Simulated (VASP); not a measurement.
# BaTiO3 in VASP: settings compared

Aim: see how the results for BaTiO3 move with the level of theory and the settings. Levels: PBEsol, LDA+U, PBEsol+U. Tasks: single point.

Program: VASP 6.6.1. These are calculated values, not measurements. Logs are shortened: lines on timing, memory, paths and dates and some standing lists are left out, and cuts for length are marked.

## (1) The cell of the first run

The typed cell holds 10 atoms: a = 3.987 Å, b = 3.990 Å, c = 7.979 Å, α = 89.86°, β = 89.87°, γ = 89.87°.

## (2) Single point, PBEsol

File INCAR:

```
PREC = Accurate
ENCUT = 520
EDIFF = 1E-6
ISMEAR = -1
SIGMA = 0.05
LREAL = False
LASPH = True
NELM = 100
ALGO = Normal
ISIF = 2
LWAVE = False
LCHARG = True
GGA = PS
LVHAR = True
NBANDS = 51
KPAR = 2
```

File KPOINTS:

```
Automatic mesh
0
Gamma
  7 7 4
```

File POSCAR:

```
BaTiO3
1.0
   -3.9870814533     -0.0044575787     -0.0043614359
   -0.0047898385     -0.0048892059     -3.9898451599
   -0.0092925994     -7.9790949689     -0.0092477529
Ba Ti O
2 2 6
Direct
   -0.0060402993      0.9937363596      0.4968782105
   -0.0060386786      0.9937335171     -0.0031225329
    0.4830951386      0.4826025921      0.2413222273
    0.4830913682      0.4826070206      0.7413228634
    0.5055969747      0.0121239184      0.2528522285
    0.5055978418      0.0121269584      0.7528542338
    0.5056030012      0.5057222347      0.5060449412
    0.5056034338      0.5057203980      0.0060451881
    1.0117440405      0.5058128164      0.2528999662
    0.0117471890      0.5058141847      0.7529026639
```

Potentials or basis: VASP PAW PBE potentials, release 64 (Ba_sv, Ti_sv, O).

Started as:

```sh
> cat potpaw_PBE.64/Ba_sv/POTCAR potpaw_PBE.64/Ti_sv/POTCAR potpaw_PBE.64/O/POTCAR > POTCAR
> mpirun -np 2 vasp_std > vasp.out
```

OUTCAR:

```text
PREC = Accurate
   ENCUT = 520
   EDIFF = 1E-6
   ISMEAR = -1
   LREAL = False
   LASPH = True
   NELM = 100
   ISIF = 2
   GGA = PS

 ion  position               nearest neighbor table
   1  0.994  0.994  0.497-   9 2.76   7 2.76   5 2.76   7 2.82   5 2.82  10 2.82   9 2.82   6 2.82
                             7 2.82   6 2.89   7 2.89  10 2.89   4 3.39   4 3.43   3 3.43   4 3.43
   2  0.994  0.994  0.997-  10 2.76   6 2.76   8 2.76   6 2.82   8 2.82   9 2.82  10 2.82   5 2.82
                             8 2.82   5 2.89   8 2.89   9 2.89   3 3.39   3 3.43   4 3.43   3 3.43
   3  0.483  0.483  0.241-   5 1.88   8 1.88   9 1.88   9 2.11   7 2.12   5 2.12   2 3.39   2 3.43
                             1 3.43   2 3.43   1 3.48   2 3.48   1 3.48   1 3.54
   4  0.483  0.483  0.741-   6 1.88   7 1.88  10 1.88  10 2.11   8 2.12   6 2.12   1 3.39   1 3.43
                             2 3.43   1 3.43   2 3.48   1 3.48   2 3.48   2 3.54
   5  0.506  0.012  0.253-   3 1.88   3 2.12   1 2.76   1 2.82   2 2.82   2 2.89
   6  0.506  0.012  0.753-   4 1.88   4 2.12   2 2.76   2 2.82   1 2.82   1 2.89
   7  0.506  0.506  0.506-   4 1.88   3 2.12   1 2.76   1 2.82   1 2.82   1 2.89
   8  0.506  0.506  0.006-   3 1.88   4 2.12   2 2.76   2 2.82   2 2.82   2 2.89
   9  0.012  0.506  0.253-   3 1.88   3 2.11   1 2.76   2 2.82   1 2.82   2 2.89
  10  0.012  0.506  0.753-   4 1.88   4 2.11   2 2.76   1 2.82   2 2.82   1 2.89
[... 11 lines left out ...]
 A1 = (   3.9870814533,   0.0044575787,   0.0043614359)
 A2 = (   7.9693730681,   0.0040259515,  -3.9811222881)
 A3 = (   0.0092925994,   7.9790949689,   0.0092477529)

Analysis of symmetry for initial positions (statically):
=====================================================================
 Subroutine PRICEL returns following result:

  LATTYP: Found a triclinic cell.
 ALAT       =     3.9895588283
 B/A-ratio  =     1.4121600286
 C/A-ratio  =     1.0000732418
 COS(alpha) =     0.0000667800
 COS(beta)  =     0.0023886443
 COS(gamma) =     0.7065187394

  Lattice vectors:

 A1 = (   0.0046463202,   3.9895534300,   0.0046352245)
 A2 = (  -3.9824351331,   3.9850958513,   0.0002737886)
 A3 = (   0.0047898385,   0.0048892059,   3.9898451599)

   2 primitive cells build up your supercell.

 Routine SETGRP: Setting up the symmetry group for a
 triclinic supercell.

 Subroutine GETGRP returns: Found  1 space group operations
 (whereof  1 operations were pure point group operations)
 out of a pool of  2 trial point group operations.

The static configuration has the point symmetry C_1 .

Analysis of symmetry for dynamics (positions and initial velocities):
=====================================================================
 Subroutine PRICEL returns following result:

  LATTYP: Found a triclinic cell.
 ALAT       =     3.9895588283
 B/A-ratio  =     1.4121600286
 C/A-ratio  =     1.0000732418
 COS(alpha) =     0.0000667800
 COS(beta)  =     0.0023886443
 COS(gamma) =     0.7065187394

  Lattice vectors:

 A1 = (   0.0046463202,   3.9895534300,   0.0046352245)
 A2 = (  -3.9824351331,   3.9850958513,   0.0002737886)
 A3 = (   0.0047898385,   0.0048892059,   3.9898451599)

   2 primitive cells build up your supercell.

 Routine SETGRP: Setting up the symmetry group for a
 triclinic supercell.

 Subroutine GETGRP returns: Found  1 space group operations
 (whereof  1 operations were pure point group operations)
 out of a pool of  2 trial point group operations.

The dynamic configuration has the point symmetry C_1 .

 Subroutine INISYM returns: Found  1 space group operations
 (whereof  1 operations are pure point group operations),
 and found     2 'primitive' translations

----------------------------------------------------------------------------------------

                                     Primitive cell

  volume of cell :      63.4649

  direct lattice vectors                    reciprocal lattice vectors
     0.004646320  3.989553430  0.004635224     0.250530782  0.250363553 -0.000607563
    -3.982435133  3.985095851  0.000273789    -0.250810680  0.000291750  0.000300743
     0.004789838  0.004889206  3.989845160    -0.000273845 -0.000290881  0.250636978

  length of vectors
     3.989558828  5.633895509  3.989851031     0.354186322  0.250811030  0.250637296

  position of ions in fractional coordinates (direct lattice)
     0.012285356  0.993959701  0.006266465
     0.034265109  0.483091368  0.517397194
     0.988699320  0.505596975  0.987877519
     0.482308621  0.505603001  0.494280642
     0.482456779  0.011744040  0.494188621

  ion indices of the primitive-cell ions
   primitive index   ion index
                 1           1
                 2           4
                 3           5
                 4           7
                 5           9

----------------------------------------------------------------------------------------

 KPOINTS: Automatic mesh

Automatic generation of k-mesh.
 Grid dimensions read from file:
 generate k-points for:    7    7    4

 Generating k-lattice:

  Cartesian coordinates                     Fractional coordinates (reciprocal lattice)
    -0.035830097  0.000041679  0.000042963     0.142857143  0.000000000 -0.000000000
     0.000039121  0.000041453 -0.035805282     0.000000000  0.142857143  0.000000000
     0.000034987 -0.031331959  0.000038353    -0.000000000 -0.000000000  0.250000000

  Length of vectors
     0.035830147  0.035805328  0.031332002

  Shift w.r.t. Gamma in fractional coordinates (k-lattice)
     0.000000000  0.000000000  0.000000000

 Subroutine IBZKPT returns following result:
 ===========================================

 Found     99 irreducible k-points:

 Following reciprocal coordinates:
            Coordinates               Weight
  0.000000  0.000000  0.000000      1.000000
  0.142857  0.000000  0.000000      2.000000
  0.285714  0.000000  0.000000      2.000000
  0.428571  0.000000 -0.000000      2.000000
 -0.000000  0.142857  0.000000      2.000000
  0.142857  0.142857  0.000000      2.000000
[... 16 lines left out ...]
 -0.428571  0.428571  0.000000      2.000000
 -0.285714  0.428571  0.000000      2.000000
 [... further k-points ...]
   k-points           NKPTS =     99   k-points in BZ     NKDIM =     99   number of bands    NBANDS=     51
   number of dos      NEDOS =    301   number of ions     NIONS =     10
   total plane-waves  NPLWV =  54000
   dimension x,y,z NGX =    30 NGY =   30 NGZ =   60
   dimension x,y,z NGXF=    60 NGYF=   60 NGZF=  120
   ions per type =               2   2   6
   NGX,Y,Z   is equivalent  to a cutoff of  12.51, 12.50, 12.50 a.u.
   NGXF,Y,Z  is equivalent  to a cutoff of  25.02, 25.00, 25.00 a.u.
 SYSTEM =  unknown system
   PREC   = accura    normal or accurate (medium, high low for compatibility)
   ISTART =      0    job   : 0-new  1-cont  2-samecut
   ICHARG =      2    charge: 1-file 2-atom 10-const
   ISPIN  =      1    spin polarized calculation?
   LNONCOLLINEAR =      F non collinear calculations
   LSORBIT =      F    spin-orbit coupling
   LASPH  =      T    aspherical Exc in radial PAW
   ENCUT  =  520.0 eV  38.22 Ry    6.18 a.u.   7.41  7.42 14.84*2*pi/ulx,y,z
   NELM   =    100;   NELMIN=  2; NELMDL= -5     # of ELM steps
   EDIFF  = 0.1E-05   stopping-criterion for ELM
   LREAL  =      F    real-space projection
   EDIFFG = 0.1E-04   stopping-criterion for IOM
   NSW    =      0    number of steps for IOM
   IBRION =     -1    ionic relax: 0-MD 1-quasi-New 2-CG
   NFREE  =      0    steps in history (QN), initial steepest desc. (CG)
   ISIF   =      2    stress and relaxation
   ISYM   =      2    0-nonsym 1-usesym 2-fastsym
   POTIM  = 0.5000    time-step for ionic-motion
   TEBEG  =    0.0;   TEEND  =   0.0 temperature during run
   PSTRESS=    0.0 pullay stress
   NELECT =      80.0000    total number of electrons
   NUPDOWN=      -1.0000    fix difference up-down
   EMIN   =  10.00;   EMAX   =-10.00  energy-range for DOS
   EFERMI =   0.00;   METHOD = LEGACY
   ISMEAR =    -1;   SIGMA  =   0.05  broadening in eV -4-tet -1-fermi 0-gaus
   EFERMI_NEDOS =   21; number of points for ismear=-14 and -15
   IALGO  =     38    algorithm
   IMIX   =      4    mixing-type and parameters
     AMIX     =   0.40;   BMIX     =  1.00
     AMIX_MAG =   1.60;   BMIX_MAG =  1.00
  volume/ion in A,a.u.               =      12.69        85.66
  Fermi-wavevector in a.u.,A,eV,Ry     =   1.403623  2.652463 26.805621  1.970158
  Thomas-Fermi vector in A             =   2.526266
   LORBIT       =      0    0 simple, 1 ext, 2 COOP (PROOUT), +10 PAW based schemes
   GGA     = PS    functional components
   LHFCALC =     F    Hartree Fock is set to
   AEXX    =    0.0000 exact exchange contribution
   IVDW    =     0    specifies the selected vdW correction
   LEPSILON=     F    determine dielectric tensor
   LRPA    =     F    only Hartree local field effects (RPA)
 non-spin polarized calculation
  energy-cutoff  :      520.00
  volume of cell :      126.93
 maximum number of plane-waves:      3451
 NGX is ok and might be reduce to    30

 number of electron      80.0000019 magnetization

 Free energy of the ion-electron system (eV)
  ---------------------------------------------------
  ext. energy  EPLUGINS =         0.00000000
  ---------------------------------------------------
  free energy    TOTEN  =       -84.00666324 eV

  energy without entropy =      -84.00666324  energy(sigma->0) =      -84.00666324

 E-fermi :   4.9398     XC(G=0): -11.5581

 val. band max:        3.6815907013   @ k =   0.4286   0.4286   0.0000
 cond. band min:       5.9761291407   @ k =   0.0000   0.0000   0.0000
 fundamental gap:      2.2945384395
 Fermi energy:         4.9397757320

 k-point     1 :       0.0000    0.0000    0.0000
  band No.  band energies     occupation
      1     -52.3244      2.00000
      2     -52.3232      2.00000
      3     -28.7491      2.00000
      4     -28.6935      2.00000
      5     -28.6924      2.00000
      6     -28.6905      2.00000
[... 1285 lines left out ...]
     50      11.1294      0.00000
     51      11.3514      0.00000

 [... further k-points ...]

------------------------ aborting loop because EDIFF is reached ----------------------------------------

  FORCE on cell =-STRESS in cart. coord.  units (eV):
  Direction    XX          YY          ZZ          XY          YZ          ZX
  --------------------------------------------------------------------------------------
  -------------------------------------------------------------------------------------
  Total        1.5574260      1.5460049      1.5412688     -0.0100031     -0.0119006     -0.0103859
  in kB       19.6587077     19.5145439     19.4547622     -0.1262648     -0.1502165     -0.1310965
  external PRESSURE =      19.5426713 kB  Pullay stress =       0.0000000 kB

 VOLUME and BASIS-vectors are now :
 -----------------------------------------------------------------------------
  energy-cutoff  :      520.00
  volume of cell :      126.93
      direct lattice vectors                 reciprocal lattice vectors
    -3.987081453 -0.004457579 -0.004361436    -0.250810680  0.000291750  0.000300743
    -0.004789838 -0.004889206 -3.989845160     0.000273845  0.000290169 -0.250636977
    -0.009292599 -7.979094969 -0.009247753     0.000139949 -0.125327838  0.000153410

 POSITION                                       TOTAL-FORCE (eV/Angst)
 -----------------------------------------------------------------------------------
     -3.97238     -3.97393     -3.97378        -0.021049     -0.022002     -0.022149
     -3.97703     -7.96347     -3.97840        -0.021049     -0.022002     -0.022149
     -1.93069     -1.93005     -1.92985        -0.031602     -0.032833     -0.032948
     -1.93533     -5.91960     -1.93449        -0.031602     -0.032833     -0.032948
     -2.01826     -2.01984     -0.05292         0.009366      0.009876      0.035225
     -2.02291     -6.00941     -0.05755         0.009366      0.009876      0.035225
     -2.02301     -4.04251     -2.02464         0.009361      0.035027      0.009888
     -2.01836     -0.05296     -2.02001         0.009361      0.035027      0.009888
     -0.05160     -2.02044     -2.02050         0.033924      0.009932      0.009985
     -0.05626     -6.01001     -2.02513         0.033924      0.009932      0.009985
 -----------------------------------------------------------------------------------
    total drift:                                0.000110      0.000086      0.000116

  FREE ENERGIE OF THE ION-ELECTRON SYSTEM (eV)
  ---------------------------------------------------
  free  energy   TOTEN  =       -84.0066632443 eV

  energy  without entropy=      -84.0066632442  energy(sigma->0) =      -84.00666324
```

It took 7.7 min on 2 MPI ranks of Intel Xeon Platinum 8259CL at 2.50GHz (Skylake/Cascade Lake), shared host; peak memory 0.58 GiB.

Results:

```
Free energy            : -84.0067 eV
Pressure               : 2.0 GPa
Largest force          : 0.056 eV/Å
Band gap on the k mesh : 2.29 eV
```

Forces on the atoms (eV/Å):
```
Ba  -0.021 -0.022 -0.022
Ba  -0.021 -0.022 -0.022
Ti  -0.032 -0.033 -0.033
Ti  -0.032 -0.033 -0.033
O    0.009  0.010  0.035
O    0.009  0.010  0.035
O    0.009  0.035  0.010
O    0.009  0.035  0.010
O    0.034  0.010  0.010
O    0.034  0.010  0.010
```

Caveat: the PAW data sets were made with another functional, which shifts forces and pressure a little; spin-orbit coupling is left out, which moves the levels of the heavy elements.

## (3) Single point, LDA+U

This run uses another cell than the first one, of 12.27 Å³/atom.

File INCAR:

```
SYSTEM = BaTiO3
PREC     = Accurate       ! precision mode
ENCUT    = 600            ! plane-wave cutoff, eV
EDIFF    = 1E-6           ! SCF threshold, eV
ISMEAR   = -1             ! smearing method
SIGMA    = 0.05           ! smearing width, eV
LREAL    = .False.        ! projectors in reciprocal space
LASPH    = .True.         ! aspherical terms in the spheres
NELM     = 200            ! most SCF steps
ALGO     = Normal         ! electronic algorithm
ISIF     = 2              ! what is computed and relaxed
LWAVE    = .False.        ! write WAVECAR
LCHARG   = .False.        ! write CHGCAR
LMAXMIX  = 4              ! l up to which the mixer works
LDAU     = .True.         ! DFT+U
LDAUTYPE = 2            
LDAUL    = -1 2 -1        ! shell
LDAUU    = 0 4 0          ! U, eV
LDAUJ    = 0 0 0        
LDAUPRINT= 1            
GGA      = CA             ! functional
NBANDS   = 51             ! bands
GGA_COMPAT= .False.      
KPAR     = 4
```

File KPOINTS:

```
regular mesh
0
Gamma
  7 7 4
  0 0 0
```

File POSCAR:

```
BaTiO3
1.0
   -3.9436200488     -0.0001754696      0.0000128034
   -0.0000846904     -0.0001093453     -3.9443481045
   -0.0003474767     -7.8886233974      0.0000619527
Ba Ti O
2 2 6
Direct
   -0.0000363948      1.0000536800      0.4999949344
   -0.0000219351      1.0000376594     -0.0000091847
    0.4999448528      0.5000679815      0.2499841175
    0.4999501901      0.5001619447      0.7499766626
    0.5000712457     -0.0000409903      0.2499972051
    0.5000511738     -0.0001029115      0.7499809005
    0.4999935702      0.4999179159      0.5000124238
    0.4999827289      0.4999281763      0.0000127489
    1.0000413016      0.5000079016      0.2500292347
    0.0000232767      0.4999686424      0.7500209472
```

Potentials or basis: VASP PAW LDA potentials, release 64 (Ba_sv, Ti_sv, O).

Started as:

```sh
> cat potpaw_LDA.64/Ba_sv/POTCAR potpaw_LDA.64/Ti_sv/POTCAR potpaw_LDA.64/O/POTCAR > POTCAR
> mpirun -np 4 vasp_std > vasp.out
```

Run time: 3.2 min. Hardware: 4 MPI ranks of Intel Xeon Platinum 8375C at 2.90GHz (Ice Lake), shared host; peak memory 0.65 GiB.

Results (log left out):

* Free energy: -82.7821 eV
* Pressure: 4.6 GPa
* Largest force: 0.005 eV/Å
* Band gap on the k mesh: 2.25 eV

Forces in eV/Å, atoms in the order of the input:
```
Ba  -0.001  0.000  0.001
Ba   0.000  0.000  0.000
Ti  -0.002 -0.001  0.002
Ti  -0.001 -0.002  0.005
O    0.001  0.000 -0.001
O    0.001 -0.001 -0.004
O    0.000  0.001 -0.001
O   -0.001  0.001 -0.001
O    0.001  0.001  0.000
O    0.001  0.001  0.000
```

Levels at points of the mesh, in eV from the valence-band top:
| k point | band 38 | band 39 | band 40 | band 41 | band 42 | band 43 |
| --- | --- | --- | --- | --- | --- | --- |
| (0.00, 0.00, 0.00) | -0.10 | -0.10 | -0.10 | 2.25 | 2.25 | 2.25 |
| (0.00, 0.00, 0.50) | -0.46 | -0.46 | -0.46 | 2.35 | 2.35 | 3.28 |

Eigenvalues of the final occupation matrices:
| site | spin | trace | eigenvalues |
| --- | --- | --- | --- |
| site 3 d | 1 | 0.83 | 0.11 0.11 0.11 0.25 0.25 |
| site 3 d | 2 | 0.83 | 0.11 0.11 0.11 0.25 0.25 |
| site 4 d | 1 | 0.83 | 0.11 0.11 0.11 0.25 0.25 |
| site 4 d | 2 | 0.83 | 0.11 0.11 0.11 0.25 0.25 |

Caveat: the cell stands under pressure; spin-orbit coupling is left out, which moves the levels of the heavy elements. A k mesh can miss the band edges.

## (4) Single point, PBEsol+U

File INCAR:

```
PREC = Accurate
ENCUT = 520
EDIFF = 1E-7
ISMEAR = -1
SIGMA = 0.05
LREAL = False
LASPH = True
NELM = 150
ALGO = Normal
ISIF = 2
LWAVE = False
LCHARG = False
LMAXMIX = 4
LDAU = True
LDAUTYPE = 2
LDAUL = -1 2 -1
LDAUU = 0 1 0
LDAUJ = 0 0 0
LDAUPRINT = 1
GGA = PS
NBANDS = 51
KPAR = 4
```

File KPOINTS:

```
regular mesh
0
Gamma
  7 7 4
```

File POSCAR:

```
BaTiO3
1.0
   -3.9853557582     -0.0035913161     -0.0035448588
   -0.0039032404     -0.0040627066     -3.9889383427
   -0.0074574256     -7.9766144352     -0.0076428396
Ba Ti O
2 2 6
Direct
   -0.0054048031      0.9942760704      0.4971668687
   -0.0053960109      0.9942771399     -0.0028318058
    0.4850175689      0.4842880545      0.2422034703
    0.4850203531      0.4842904387      0.7422053250
    0.5049736646      0.0109758762      0.2525639856
    0.5049759542      0.0109781500      0.7525669200
    0.5049882780      0.5051772528      0.5054398048
    0.5049894613      0.5051774698      0.0054402053
    1.0104164144      0.5052788809      0.2526213533
    0.0104191294      0.5052806668      0.7526238628
```

Potentials or basis: VASP PAW PBE potentials, release 64 (Ba_sv, Ti_sv, O).

Started as:

```sh
> cat potpaw_PBE.64/Ba_sv/POTCAR potpaw_PBE.64/Ti_sv/POTCAR potpaw_PBE.64/O/POTCAR > POTCAR
> mpirun -np 4 vasp_std > vasp.out
```

It took 7.2 min on 4 MPI ranks of Oxide Virtual Turin-like, shared host; peak memory 0.57 GiB.

Results (log left out):

- Free energy: -82.5712 eV
- Pressure: 2.5 GPa
- Largest force: 0.183 eV/Å
- Band gap on the k mesh: 2.30 eV

Forces in eV/Å, atoms in the order of the input:
```
Ba  -0.019 -0.020 -0.021
Ba  -0.019 -0.020 -0.021
Ti  -0.102 -0.107 -0.108
Ti  -0.102 -0.106 -0.108
O    0.007  0.008  0.112
O    0.007  0.008  0.112
O    0.007  0.111  0.008
O    0.007  0.111  0.008
O    0.106  0.008  0.008
O    0.106  0.008  0.008
```

Levels at points of the mesh, in eV from the valence-band top:
```tsv
k point	band 37	band 38	band 39	band 40	band 41	band 42	band 43	band 44
(0.00, 0.00, 0.00)	-0.78	-0.38	-0.28	-0.28	2.30	2.31	2.42	2.49
(0.00, 0.00, 0.50)	-0.58	-0.58	-0.55	-0.55	2.40	2.40	3.10	3.10
```

Eigenvalues of the final occupation matrices:
| site | spin | trace | eigenvalues |
| --- | --- | --- | --- |
| site 3 d | 1 | 0.89 | 0.13 0.13 0.13 0.25 0.25 |
| site 3 d | 2 | 0.89 | 0.13 0.13 0.13 0.25 0.25 |
| site 4 d | 1 | 0.89 | 0.13 0.13 0.13 0.25 0.25 |
| site 4 d | 2 | 0.89 | 0.13 0.13 0.13 0.25 0.25 |

Caveat: the PAW data sets were made with another functional, which shifts forces and pressure a little; spin-orbit coupling is left out, which moves the levels of the heavy elements.

[end of part 1 of 2]
